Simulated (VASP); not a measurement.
# PmS (Fm-3m) in VASP: single point with LDA+U

Aim: the single point of PmS with LDA+U.

Everything below comes from runs of VASP 6.6.1. Logs are shortened: lines on timing, memory, paths and dates and some standing lists are left out, and cuts for length are marked.

### Step 1. The cell of the first run

The structure is cubic, space group Fm-3m (No. 225). The conventional cell has a = 5.677 Å, b = 5.677 Å, c = 5.677 Å, α = 90.00°, β = 90.00°, γ = 90.00°. Within 3.7 Å of Pm (site symmetry m-3m) lie 6 S at 2.84 Å. Within 3.7 Å of S (site symmetry m-3m) lie 6 Pm at 2.84 Å.

### Step 2. Single point, LDA+U, collinear spin

INCAR

```
  PREC = Accurate
  ENCUT = 600
  EDIFF = 1E-6
  ISMEAR = 0
  SIGMA = 0.05
  LREAL = False
  LASPH = True
  NELM = 200
  ALGO = Normal
  ISIF = 2
  LWAVE = False
  LCHARG = True
  ISPIN = 2
  MAGMOM = 4.23 -0.11
  LORBIT = 11
  NUPDOWN = 3.6
  LMAXMIX = 6
  LDAU = True
  LDAUTYPE = 2
  LDAUL = 3 -1
  LDAUU = 6 0
  LDAUJ = 0 0
  LDAUPRINT = 1
  GGA = CA
  LELF = True
  LVHAR = True
  NBANDS = 22
  GGA_COMPAT = False
```

KPOINTS

```
Automatic mesh
0
Gamma
  6 6 6
```

POSCAR

```
PmS
1.0
    0.0000000000      2.8386760400      2.8386760400
    2.8386760400      0.0000000000      2.8386760400
    2.8386760400      2.8386760400      0.0000000000
Pm S
1 1
Direct
    0.5000000000      0.5000000000      0.5000000000
    0.0000000000      0.0000000000      0.0000000000
```

Potentials or basis: VASP PAW PBE potentials, release 64 (Pm, S).

Command:

```sh
$ cat potpaw_PBE.64/Pm/POTCAR potpaw_PBE.64/S/POTCAR > POTCAR
$ mpirun -np 1 vasp_std > vasp.out
```

OUTCAR:

```text
PREC = Accurate
   ENCUT = 600
   EDIFF = 1E-6
   ISMEAR = 0
   LREAL = False
   LASPH = True
   NELM = 200
   ISIF = 2
   ISPIN = 2
   LORBIT = 11
   NUPDOWN = 3.6
   GGA = CA

 ion  position               nearest neighbor table
   1  0.500  0.500  0.500-   2 2.84   2 2.84   2 2.84   2 2.84   2 2.84   2 2.84
   2  0.000  0.000  0.000-   1 2.84   1 2.84   1 2.84   1 2.84   1 2.84   1 2.84

  LATTYP: Found a face centered cubic cell.
 ALAT       =     5.6773520800

  Lattice vectors:

 A1 = (   0.0000000000,   2.8386760400,   2.8386760400)
 A2 = (   2.8386760400,   0.0000000000,   2.8386760400)
 A3 = (   2.8386760400,   2.8386760400,   0.0000000000)

Analysis of symmetry for initial positions (statically):
=====================================================================
 Subroutine PRICEL returns:
 Original cell was already a primitive cell.

 Routine SETGRP: Setting up the symmetry group for a
 face centered cubic supercell.

 Subroutine GETGRP returns: Found 48 space group operations
 (whereof 48 operations were pure point group operations)
 out of a pool of 48 trial point group operations.

The static configuration has the point symmetry O_h .

Analysis of symmetry for dynamics (positions and initial velocities):
=====================================================================
 Subroutine PRICEL returns:
 Original cell was already a primitive cell.

 Routine SETGRP: Setting up the symmetry group for a
 face centered cubic supercell.

 Subroutine GETGRP returns: Found 48 space group operations
 (whereof 48 operations were pure point group operations)
 out of a pool of 48 trial point group operations.

The dynamic configuration has the point symmetry O_h .

Analysis of structural, dynamic, and magnetic symmetry:
=====================================================================
 Subroutine PRICEL returns:
 Original cell was already a primitive cell.

 Routine SETGRP: Setting up the symmetry group for a
 face centered cubic supercell.

 Subroutine GETGRP returns: Found 48 space group operations
 (whereof 48 operations were pure point group operations)
 out of a pool of 48 trial point group operations.

The overall configuration has the point symmetry O_h .

 Subroutine INISYM returns: Found 48 space group operations
 (whereof 48 operations are pure point group operations),
 and found     1 'primitive' translations

----------------------------------------------------------------------------------------

                                     Primitive cell

  volume of cell :      45.7486

  direct lattice vectors                    reciprocal lattice vectors
     0.000000000  2.838676040  2.838676040    -0.176138451  0.176138451  0.176138451
     2.838676040  0.000000000  2.838676040     0.176138451 -0.176138451  0.176138451
     2.838676040  2.838676040  0.000000000     0.176138451  0.176138451 -0.176138451

  length of vectors
     4.014494155  4.014494155  4.014494155     0.305080746  0.305080746  0.305080746

  position of ions in fractional coordinates (direct lattice)
     0.500000000  0.500000000  0.500000000
     0.000000000  0.000000000  0.000000000

  ion indices of the primitive-cell ions
   primitive index   ion index
                 1           1
                 2           2

----------------------------------------------------------------------------------------

 KPOINTS: Automatic mesh

Automatic generation of k-mesh.
 Grid dimensions read from file:
 generate k-points for:    6    6    6

 Generating k-lattice:

  Cartesian coordinates                     Fractional coordinates (reciprocal lattice)
[... 61 lines left out ...]
   PSTRESS=    0.0 pullay stress
   NELECT =      21.0000    total number of electrons
   NUPDOWN=       3.6000    fix difference up-down
   EMIN   =  10.00;   EMAX   =-10.00  energy-range for DOS
   EFERMI =   0.00;   METHOD = LEGACY
   ISMEAR =     0;   SIGMA  =   0.05  broadening in eV -4-tet -1-fermi 0-gaus
   EFERMI_NEDOS =   21; number of points for ismear=-14 and -15
   IALGO  =     38    algorithm
   IMIX   =      4    mixing-type and parameters
     AMIX     =   0.40;   BMIX     =  1.00
     AMIX_MAG =   1.60;   BMIX_MAG =  1.00
  volume/ion in A,a.u.               =      22.87       154.36
  Fermi-wavevector in a.u.,A,eV,Ry     =   1.262861  2.386461 21.698803  1.594817
  Thomas-Fermi vector in A             =   2.396247
   LORBIT       =     11    0 simple, 1 ext, 2 COOP (PROOUT), +10 PAW based schemes
 LDA+U is selected, type is set to LDAUTYPE =  2
   angular momentum for each species LDAUL =     3   -1
   U (eV)           for each species LDAUU =   6.0  0.0
   J (eV)           for each species LDAUJ =   0.0  0.0
   GGA     = CA    functional components
   LHFCALC =     F    Hartree Fock is set to
   AEXX    =    0.0000 exact exchange contribution
   IVDW    =     0    specifies the selected vdW correction
   LEPSILON=     F    determine dielectric tensor
   LRPA    =     F    only Hartree local field effects (RPA)
 spin polarized calculation
 Gauss-broadening in eV      SIGMA  =   0.05
  energy-cutoff  :      600.00
  volume of cell :       45.75
 maximum number of plane-waves:      1544
   NGX = 17   NGY = 17   NGZ = 17

atom =   1  type =  1  l = 3

 onsite density matrix

spin component  1

  0.6168  0.0000 -0.2815  0.0000 -0.0000  0.0000  0.0000
  0.0000  0.0013 -0.0000 -0.0000 -0.0000  0.0000 -0.0000
 -0.2815 -0.0000  0.7622  0.0000 -0.0000 -0.0000 -0.0000
  0.0000 -0.0000  0.0000  0.3988  0.0000  0.0000  0.0000
 -0.0000 -0.0000 -0.0000  0.0000  0.7622 -0.0000  0.2815
  0.0000  0.0000 -0.0000  0.0000 -0.0000  0.9803 -0.0000
  0.0000 -0.0000 -0.0000  0.0000  0.2815 -0.0000  0.6168

spin component  2

  0.0076  0.0000  0.0030 -0.0000  0.0000  0.0000  0.0000
  0.0000  0.0056  0.0000  0.0000  0.0000 -0.0000  0.0000
  0.0030  0.0000  0.0060 -0.0000 -0.0000  0.0000  0.0000
 -0.0000  0.0000 -0.0000  0.0099 -0.0000  0.0000 -0.0000
  0.0000  0.0000 -0.0000 -0.0000  0.0060 -0.0000 -0.0030
  0.0000 -0.0000  0.0000  0.0000 -0.0000  0.0037  0.0000
  0.0000  0.0000  0.0000 -0.0000 -0.0030  0.0000  0.0076

 occupancies and eigenvectors

  o =  0.0013  v = -0.0000 -1.0000 -0.0000  0.0000 -0.0000 -0.0000 -0.0000  0.0000  0.0000  0.0000  0.0000  0.0000  0.0000  0.0000      0.0000  0.0000  0.0000  0.0000  0.0000  0.0000  0.0000  0.0000  0.0000  0.0000  0.0000  0.0000  0.0000  0.0000
  o =  0.0037  v =  0.0000  0.0000  0.0000  0.0000  0.0000  0.0000  0.0000 -0.0004  0.0000  0.0005 -0.0000 -0.7906  0.0025 -0.6124      0.0000  0.0000  0.0000  0.0000  0.0000  0.0000  0.0000  0.0000  0.0000  0.0000  0.0000  0.0000  0.0000  0.0000
  o =  0.0037  v =  0.0000  0.0000  0.0000  0.0000  0.0000  0.0000  0.0000 -0.0044  0.0000  0.0057  0.0000 -0.0019 -1.0000 -0.0015      0.0000  0.0000  0.0000  0.0000  0.0000  0.0000  0.0000  0.0000  0.0000  0.0000  0.0000  0.0000  0.0000  0.0000
  o =  0.0037  v =  0.0000  0.0000  0.0000  0.0000  0.0000  0.0000  0.0000  0.6124  0.0000 -0.7905 -0.0000 -0.0005 -0.0072 -0.0004      0.0000  0.0000  0.0000  0.0000  0.0000  0.0000  0.0000  0.0000  0.0000  0.0000  0.0000  0.0000  0.0000  0.0000
  o =  0.0056  v =  0.0000  0.0000  0.0000  0.0000  0.0000  0.0000  0.0000 -0.0000  1.0000  0.0000 -0.0000  0.0000  0.0000  0.0000      0.0000  0.0000  0.0000  0.0000  0.0000  0.0000  0.0000  0.0000  0.0000  0.0000  0.0000  0.0000  0.0000  0.0000
  o =  0.0099  v =  0.0000  0.0000  0.0000  0.0000  0.0000  0.0000  0.0000 -0.0494 -0.0000 -0.0382 -0.9975  0.0195 -0.0000 -0.0252      0.0000  0.0000  0.0000  0.0000  0.0000  0.0000  0.0000  0.0000  0.0000  0.0000  0.0000  0.0000  0.0000  0.0000
  o =  0.0099  v =  0.0000  0.0000  0.0000  0.0000  0.0000  0.0000  0.0000 -0.0142 -0.0000 -0.0110 -0.0309 -0.6120  0.0000  0.7901      0.0000  0.0000  0.0000  0.0000  0.0000  0.0000  0.0000  0.0000  0.0000  0.0000  0.0000  0.0000  0.0000  0.0000
  o =  0.0099  v =  0.0000  0.0000  0.0000  0.0000  0.0000  0.0000  0.0000  0.7889  0.0000  0.6111 -0.0630 -0.0098  0.0000  0.0126      0.0000  0.0000  0.0000  0.0000  0.0000  0.0000  0.0000  0.0000  0.0000  0.0000  0.0000  0.0000  0.0000  0.0000
  o =  0.3988  v =  0.0085  0.0000  0.0066  0.9978 -0.0398  0.0000  0.0514  0.0000  0.0000  0.0000  0.0000  0.0000  0.0000  0.0000      0.0000  0.0000  0.0000  0.0000  0.0000  0.0000  0.0000  0.0000  0.0000  0.0000  0.0000  0.0000  0.0000  0.0000
  o =  0.3988  v = -0.7905  0.0000 -0.6123  0.0109  0.0011 -0.0000 -0.0015  0.0000  0.0000  0.0000  0.0000  0.0000  0.0000  0.0000      0.0000  0.0000  0.0000  0.0000  0.0000  0.0000  0.0000  0.0000  0.0000  0.0000  0.0000  0.0000  0.0000  0.0000
  o =  0.3988  v = -0.0020 -0.0000 -0.0016 -0.0650 -0.6111 -0.0000  0.7889  0.0000  0.0000  0.0000  0.0000  0.0000  0.0000  0.0000      0.0000  0.0000  0.0000  0.0000  0.0000  0.0000  0.0000  0.0000  0.0000  0.0000  0.0000  0.0000  0.0000  0.0000
  o =  0.9803  v =  0.0010  0.0000 -0.0013  0.0000 -0.0115 -0.9999 -0.0089  0.0000  0.0000  0.0000  0.0000  0.0000  0.0000  0.0000      0.0000  0.0000  0.0000  0.0000  0.0000  0.0000  0.0000  0.0000  0.0000  0.0000  0.0000  0.0000  0.0000  0.0000
  o =  0.9803  v =  0.6122  0.0000 -0.7903 -0.0000 -0.0196  0.0020 -0.0152  0.0000  0.0000  0.0000  0.0000  0.0000  0.0000  0.0000      0.0000  0.0000  0.0000  0.0000  0.0000  0.0000  0.0000  0.0000  0.0000  0.0000  0.0000  0.0000  0.0000  0.0000
  o =  0.9803  v = -0.0152  0.0000  0.0196  0.0000 -0.7902  0.0145 -0.6121  0.0000  0.0000  0.0000  0.0000  0.0000  0.0000  0.0000      0.0000  0.0000  0.0000  0.0000  0.0000  0.0000  0.0000  0.0000  0.0000  0.0000  0.0000  0.0000  0.0000  0.0000

 number of electron      20.9999997 magnetization       3.5999975

 Free energy of the ion-electron system (eV)
  ---------------------------------------------------
  ext. energy  EPLUGINS =         0.00000000
  ---------------------------------------------------
  free energy    TOTEN  =       -13.85734476 eV

  energy without entropy =      -13.83632282  energy(sigma->0) =      -13.84683379

 E-fermi :   8.5748     XC(G=0): -10.8157

 val. band max:        8.5572214057   @ k =   0.1667   0.0000   0.0000
 cond. band min:       6.4217477499   @ k =   0.3333   0.3333   0.0000
 fundamental gap:     -2.1354736558
 Fermi energy:         6.4211569056

 spin component 1

 k-point     1 :       0.0000    0.0000    0.0000
  band No.  band energies     occupation
      1     -31.8191      1.00000
      2     -12.0468      1.00000
      3     -12.0468      1.00000
      4     -12.0468      1.00000
      5      -6.4250      1.00000
      6       2.8489      1.00000
[... 389 lines left out ...]
     21      13.9896      0.00000
     22      16.0603      0.00000
 Fermi energy:         8.5747680689

 spin component 2

 k-point     1 :       0.0000    0.0000    0.0000
  band No.  band energies     occupation
      1     -30.1643      1.00000
      2     -10.8623      1.00000
      3     -10.8623      1.00000
      4     -10.8623      1.00000
      5      -6.5332      1.00000
      6       4.5953      1.00000
[... 389 lines left out ...]
     21      14.2230      0.00000
     22      16.3476      0.00000

------------------------ aborting loop because EDIFF is reached ----------------------------------------

  FORCE on cell =-STRESS in cart. coord.  units (eV):
  Direction    XX          YY          ZZ          XY          YZ          ZX
  --------------------------------------------------------------------------------------
  -------------------------------------------------------------------------------------
  Total       -0.8201175     -0.8201175     -0.8201175      0.0000000     -0.0000000      0.0000000
  in kB      -28.7216367    -28.7216367    -28.7216367      0.0000000     -0.0000000      0.0000000
  external PRESSURE =     -28.7216367 kB  Pullay stress =       0.0000000 kB

 VOLUME and BASIS-vectors are now :
 -----------------------------------------------------------------------------
  energy-cutoff  :      600.00
  volume of cell :       45.75
      direct lattice vectors                 reciprocal lattice vectors
     0.000000000  2.838676040  2.838676040    -0.176138451  0.176138451  0.176138451
     2.838676040  0.000000000  2.838676040     0.176138451 -0.176138451  0.176138451
     2.838676040  2.838676040  0.000000000     0.176138451  0.176138451 -0.176138451

 POSITION                                       TOTAL-FORCE (eV/Angst)
 -----------------------------------------------------------------------------------
      2.83868      2.83868      2.83868        -0.000000      0.000000     -0.000000
      0.00000      0.00000      0.00000         0.000000      0.000000      0.000000
 -----------------------------------------------------------------------------------
    total drift:                                0.000000     -0.000000      0.000000

  FREE ENERGIE OF THE ION-ELECTRON SYSTEM (eV)
  ---------------------------------------------------
  free  energy   TOTEN  =       -13.8573447624 eV

  energy  without entropy=      -13.8363228234  energy(sigma->0) =      -13.84683379

 total charge

# of ion       s       p       d       f       tot
--------------------------------------------------
    1        1.989   5.565   0.576   4.180  12.310
    2        1.310   2.415   0.000   0.000   3.725
--------------------------------------------------
tot          3.299   7.979   0.576   4.180  16.035

 magnetization (x)

# of ion       s       p       d       f       tot
--------------------------------------------------
    1       -0.011   0.006  -0.136   4.089   3.948
    2       -0.005  -0.077   0.000   0.000  -0.082
--------------------------------------------------
tot         -0.016  -0.071  -0.136   4.089   3.867
```

It took 41 s on 1 thread of Intel Xeon (Emerald Rapids), shared host; peak memory 0.19 GiB.

Results:

| Property | Result |
| --- | --- |
| Free energy | -13.8573 eV |
| Pressure | -2.9 GPa |
| Net moment | 3.60 μB per cell |
| Site moments | Pm +3.95; S -0.08 μB |
| Valence electrons inside the program's atomic spheres | Pm 12.31; S 3.73 |

Eigenvalues of the final occupation matrices:
```tsv
site	spin	trace	eigenvalues
site 1 f	1	4.14	0.00 0.40 0.40 0.40 0.98 0.98 0.98
site 1 f	2	0.05	0.00 0.00 0.00 0.01 0.01 0.01 0.01
```

Caveat: the magnetic or orbital state may not be the lowest; the PAW data sets were made with another functional, which shifts forces and pressure a little; spin-orbit coupling is left out, which moves the levels of the heavy elements; the total moment is fixed, so each spin has its own Fermi level and the state may be an excited one.
